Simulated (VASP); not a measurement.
LaNb2F3:

```
La Nb F
1.0
     3.59642    0.00000    0.00000
    -1.79821    3.11460    0.00000
     0.00000    0.00000    8.71151
La Nb F
1 2 3
Direct
  0.00000 0.00000 0.00000
  0.33333 0.66667 0.65849
  0.66667 0.33333 0.34151
  0.33333 0.66667 0.16439
  0.66667 0.33333 0.83561
  0.00000 0.00000 0.50000
```

The cell was generated, and may not be a known phase.

| Quantity | Value |
| --- | --- |
| Program | VASP 6.6.1 |
| Task | relaxation of cell and atoms |
| Functional | PBE |
| Potentials or basis | VASP PAW PBE potentials, release 64 (La, Nb_sv, F) |
| Cutoff | 600 eV |
| k mesh | 6 × 6 × 2 |
| Occupations | gaussian, width 0.1 eV |
| Spin | no spin polarisation |

At the start: pressure -3.6 GPa; volume 16.26 Å³/atom.

Question: Where does the relaxation end?

Answer: Over 54 steps the energy falls by 541.1 meV/atom and the volume is 19.72 Å³/atom (+21.2 %); space group P-3m1 (No. 164, to 0.1 Å) before and after.

Step by step:
```tsv
step	energy change (eV)	largest force (eV/Å)	pressure (GPa)	volume (Å³)
1	0.0000	0.5236	-3.62	97.58
3	-0.1094	0.8266	3.37	90.87
5	-0.4884	1.4423	8.88	87.08
7	-0.6844	0.9728	15.31	83.57
9	-0.7286	0.7101	16.86	82.97
11	-0.8331	0.8590	19.45	82.75
13	-0.9686	0.3680	16.84	83.80
15	-1.4957	0.2765	3.26	92.80
17	-1.5222	0.4275	0.31	95.65
19	-1.5504	0.4485	0.40	96.16
21	-1.6767	0.7082	0.89	98.43
23	-1.9490	2.4434	5.20	107.36
25	-1.9982	1.6289	3.84	105.38
27	-2.0280	1.7267	3.70	106.35
29	-2.1162	2.2008	3.36	110.75
31	-2.2304	2.5319	2.18	119.19
33	-2.5193	0.9361	-6.48	143.16
35	-2.7186	0.9135	-3.42	133.55
37	-2.5460	0.9944	7.32	121.52
39	-3.0609	0.2012	-0.50	128.03
41	-3.1595	0.4393	-2.04	126.29
43	-3.1691	0.3234	3.75	112.47
45	-3.2330	0.1647	0.73	118.89
47	-3.2430	0.0930	-0.27	118.93
49	-3.2440	0.0947	-0.04	118.67
51	-3.2444	0.0914	0.17	118.38
53	-3.2457	0.0412	-0.20	118.51
54	-3.2465	0.0395	-0.12	118.32
```

Final structure:
```
CELL_PARAMETERS angstrom
4.00080 0.00000 0.00000
-2.00040 3.46480 0.00000
0.00000 0.00000 8.53533
ATOMIC_POSITIONS crystal
La 0.00000 0.00000 0.00000
Nb 0.33333 0.66667 0.58769
Nb 0.66667 0.33333 0.41231
F 0.33333 0.66667 0.06491
F 0.66667 0.33333 0.93509
F 0.00000 0.00000 0.50000
```

Caveat: the k points lie up to 0.37 Å⁻¹ apart in the final cell; the volume moved by over 15 % at a fixed basis, so the end points are rough.

Time and hardware: the PBE cell relaxation behind this (6 atoms in its input) took 50 min of wall time on one MPI rank of Intel Xeon Platinum 8559C (Emerald Rapids). Command: `mpirun -np 1 vasp_std > vasp.out`. The host was shared, so the time is rough.
